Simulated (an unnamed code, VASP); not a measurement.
## Two plane-wave programs on GaN

Contents of POSCAR:

```
GaN
1.0
    3.1771651428      0.0000000001      0.0000000000
   -1.5885825715      2.7515057256      0.0000000000
    0.0000000000      0.0000000000      5.1752186774
Ga N
2 2
Direct
    0.3333333333      0.6666666667     -0.0008277438
    0.6666666667      0.3333333333      0.4991722562
    0.3333333333      0.6666666667      0.3758277438
    0.6666666667      0.3333333333      0.8758277438
```

File INCAR.step1:

```
ALGO = Normal
EDIFF = 1E-5
ENCUT = 520
GGA = PE
ISIF = 2
ISMEAR = 0
LASPH = True
LREAL = False
LWAVE = True
NBANDS = 26
NELM = 60
PREC = Accurate
SIGMA = 0.05
```

The input INCAR.step2:

```
AEXX = 0.1
ALGO = Normal
EDIFF = 1E-7
ENCUT = 520
GGA = PE
HFSCREEN = 0.20787
ISIF = 2
ISMEAR = 0
ISTART = 1
LASPH = True
LCHARG = True
LELF = True
LHFCALC = True
LREAL = False
LVHAR = True
LWAVE = False
NBANDS = 26
NELM = 60
PREC = Accurate
PRECFOCK = Normal
SIGMA = 0.05
```

KPOINTS

```
k-points
0
Gamma
  4 4 4
```

Input for the unnamed code:

```yaml
crystal:
  lattice:
    - [3.1771651428, 1.0e-10, 0.0]
    - [-1.5885825715, 2.7515057256, 0.0]
    - [0.0, 0.0, 5.1752186774]
  atoms:
    - { symbol: Ga, position: [0.3333333333, 0.6666666667, -0.0008277438] }
    - { symbol: Ga, position: [0.6666666667, 0.3333333333, 0.4991722562] }
    - { symbol: "N", position: [0.3333333333, 0.6666666667, 0.3758277438] }
    - { symbol: "N", position: [0.6666666667, 0.3333333333, 0.8758277438] }
basis:
  ecutwfc: 420
  ecutrho_ratio: 4
kpoints:
  mp_grid: { grid: [4, 4, 4] }
hamiltonian:
  xc: { preset: hse06, exx: { coeff: 0.1, omega: 0.20787 } }
scf:
  occupations: { method: gaussian, width: 0.05 }
  n_extra_bands: 11
output:
  forces: true
  stress: true
  eigenvalues: true
  populations: true
  dos: { projected: true, de: 0.02 }
```

Alike in both runs: task single point; functional PBE-based screened hybrid with a share of 0.1 of exact exchange and HFSCREEN = 0.20787; k mesh 4 × 4 × 4; occupations gaussian, width 0.05 eV; no spin polarisation.

```csv
,VASP,unnamed code
version,VASP 6.6.1,unnamed code
potentials or method,"VASP PAW PBE potentials, release 64 (Ga_d, N)","scalar-relativistic, plane waves, PAW"
plane-wave cutoff (eV),520,420
valence electrons in the cell,36,36
```

The unnamed code gave:

* gap on the k mesh at the Fermi level (eV): 2.46
* least direct gap on the mesh (eV): 2.46
* pressure (GPa): 4.7
* traceless stress, the component that is largest in VASP (GPa): -0.44
* rms of the force components (eV/Å): 0.003

Q: Which values does VASP return?

A: gap on the k mesh at the Fermi level (eV): 2.48; least direct gap on the mesh (eV): 2.48; pressure (GPa): 4.7; traceless stress, the component that is largest in VASP (GPa): -0.39; rms of the force components (eV/Å): 0.003.

VASP's potentials were made for PBE, not for PBE-based screened hybrid. Atom by atom the forces differ by 0.000 eV/Å (rms over components). The unnamed code's warnings: stress exchange threshold loose, stress scf threshold loose.

The k mesh is coarse, so the values compare programs but aren't converged.

Cost of the runs:

|  | unnamed code | VASP |
| --- | --- | --- |
| wall time | 13 s | not given |
| run on | 4 threads | 1 core |
| processor | Arm Neoverse N1 | AMD EPYC 7R13 (Zen 3) |
| launch command | `dft run input.yaml --threads 4 --pin off --max-ram 8192MiB --backend cpu --events-out ev --progress --plain --runs-dir out` | `mpirun -np 1 vasp_std > vasp.out` |

Each run was timed once on a host shared with other jobs, which can slow it. A run may also have computed things that aren't shown. The unnamed code was a development build.
